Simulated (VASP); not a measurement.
TaN: single point with PBE

TaN:

```
Ta N
1.0
    -0.22081    2.20811    2.17874
     1.98730    0.00000    1.95793
     2.20811    2.20811   -0.22081
Ta N
1 1
Direct
  0.50000 0.50000 0.50000
  0.00000 0.00000 0.00000
```

This cell differs from its parent crystal: engineering shear strain xz -0.2000, normal strain along z -0.0133.

* Program: VASP 6.6.1
* Task: single point
* Functional: PBE
* Potentials or basis: VASP PAW PBE potentials, release 64 (Ta_sv_GW, N)
* Cutoff: 700 eV
* k mesh: 18 × 18 × 18
* Occupations: gaussian, width 0.15 eV
* Spin: no spin polarisation

| Item | Value |
| --- | --- |
| Pressure | 9.6 GPa |
| Band gap on the k mesh | zero (bands 9 and 10 overlap by 3.95 eV) |

Stress tensor (GPa, compression positive):
```
11.88  0.00  7.85
 0.00 -2.84  0.00
 7.85  0.00 19.85
```

Levels at points of the mesh, in eV from the Fermi level:
| k point | band 5 | band 6 | band 7 | band 8 | band 9 | band 10 | band 11 | band 12 | band 13 | band 14 |
| --- | --- | --- | --- | --- | --- | --- | --- | --- | --- | --- |
| (0.00, 0.00, 0.00) | -18.48 | -3.76 | -3.55 | -3.17 | -2.74 | -2.50 | 0.09 | 0.47 | 1.08 | 2.91 |
| (0.50, 0.00, 0.00) | -15.64 | -10.11 | -7.31 | -5.42 | -0.59 | 2.90 | 3.14 | 4.78 | 7.05 | 7.66 |
| (0.00, 0.50, 0.00) | -15.14 | -9.88 | -8.22 | -7.01 | 1.23 | 1.82 | 4.18 | 5.58 | 7.98 | 8.38 |
| (0.50, 0.50, 0.00) | -17.01 | -6.24 | -5.18 | -4.21 | -4.19 | 1.54 | 3.61 | 3.75 | 4.41 | 9.26 |
| (0.50, 0.00, 0.50) | -17.26 | -6.34 | -5.23 | -4.88 | -3.06 | 3.00 | 3.94 | 4.18 | 5.00 | 7.34 |
| (0.00, 0.50, 0.50) | -17.02 | -6.36 | -5.15 | -4.14 | -4.13 | 1.72 | 3.49 | 3.66 | 4.24 | 9.28 |

Wall time 6 min on 1 thread of Intel(R) Xeon(R) Platinum 8488C (Sapphire Rapids), on a shared host, peak memory 0.92 GiB.

Caveat: the cell differs from its parent crystal (engineering shear strain xz -0.2000, normal strain along z -0.0133); the stress differs along the axes, from -3 to 20 GPa; spin-orbit coupling is left out, which moves the levels of the heavy elements.
